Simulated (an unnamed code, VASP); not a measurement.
**Two plane-wave programs on InAs**

Contents of POSCAR:

```
InAs
1.0
    0.0000000000      2.8773040000      2.8773040000
    2.8773040000      0.0000000000      2.8773040000
    2.8773040000      2.8773040000      0.0000000000
In As
1 1
Direct
    0.5000000000      0.5000000000      0.5000000000
    0.0000000000      0.0000000000      0.0000000000
```

The input INCAR.step1:

```
SYSTEM = InAs
ALGO = Normal
EDIFF = 1E-5
ENCUT = 600
GGA = PE
ISMEAR = -1
LASPH = .True.
LCHARG = .False.
LREAL = .False.
LWAVE = .True.
NBANDS = 16
NELM = 100
PREC = Accurate
SIGMA = 0.05
```

INCAR.step2

```
SYSTEM = InAs
AEXX = 0.25
ALGO = Normal
EDIFF = 1E-6
EDIFFG = -0.01
ENCUT = 600
GGA = PE
HFSCREEN = 0.3
IBRION = 2
ISIF = 3
ISMEAR = -1
ISTART = 1
LASPH = .True.
LCHARG = .False.
LHFCALC = .True.
LREAL = .False.
LWAVE = .False.
NELM = 100
NSW = 60
PREC = Accurate
PRECFOCK = Normal
SIGMA = 0.05
```

KPOINTS

```
k-points
0
Gamma
  4 4 4
  0 0 0
```

The input input:

```
crystal:
  lattice:
    - [0.0, 2.877304, 2.877304]
    - [2.877304, 0.0, 2.877304]
    - [2.877304, 2.877304, 0.0]
  atoms:
    - { symbol: In, position: [0.5, 0.5, 0.5] }
    - { symbol: As, position: [0.0, 0.0, 0.0] }
hamiltonian:
  xc: { exchange: pbe, correlation: pbe, exx: { coeff: 0.25, omega: 0.3 } }
  pseudopotentials: { kind: paw }
kpoints:
  mp_grid: { grid: [4, 4, 4] }
scf:
  occupations: { method: fermi_dirac, width: 0.05 }
output:
  forces: true
  stress: true
  eigenvalues: true
relax:
  f_tol: 0.01
  max_steps: 40
  cell: { stress_tol: 0.05 }
```

Alike in both runs: task relaxation of cell and atoms; functional PBE-based screened hybrid with a share of 0.25 of exact exchange and HFSCREEN = 0.3; k mesh 4 × 4 × 4; occupations fermi-dirac, width 0.05 eV; no spin polarisation.

|  | VASP | unnamed code |
| --- | --- | --- |
| version | VASP 6.6.1 | unnamed code |
| potentials or method | VASP PAW PBE potentials, release 64 (In_d, As) | unnamed-code PAW |
| plane-wave cutoff (eV) | 600 | 420 |
| valence electrons in the cell | 18 | 28 |

|  | VASP | unnamed code | unnamed code less VASP |
| --- | --- | --- | --- |
| gap on the k mesh at the Fermi level, each at its own relaxed structure (eV) | none | none | - |
| relaxed volume (Å³/atom) | 23.21 | 23.25 | +0.038 |
| relaxed length of the cell vector where the two differ most in proportion (Å) | 4.034 | 4.036 | +0.0022 |

VASP's potentials were made for PBE, not for PBE-based screened hybrid. A gap of «none» marks a metal or a gap that the smearing closes. VASP's potentials hold 18 valence electrons a cell and the unnamed code's 28, so a difference there can come from the potentials and not from the codes.

The k mesh is coarse, so the values compare programs but aren't converged. Noted on the unnamed code's run: the plane-wave basis is chosen anew once the cell has moved, so the energies of steps on either side of that aren't comparable.

Cost of the runs:

|  | VASP | unnamed code |
| --- | --- | --- |
| wall time | not given | 49 s |
| run on | 1 core | 2 threads |
| processor | Intel Xeon Platinum 8259CL (Skylake/Cascade Lake) | AMD EPYC 7R13 (Zen 3) |
| GPUs | none | 1 NVIDIA H100 GPU |
| launch command | `mpirun -np 1 vasp_std > vasp.out` | not recorded |

Each run was timed once on a shared host, so it is rough. The unnamed code's time covers its whole relaxation, of 4 steps. The unnamed code was a development build.
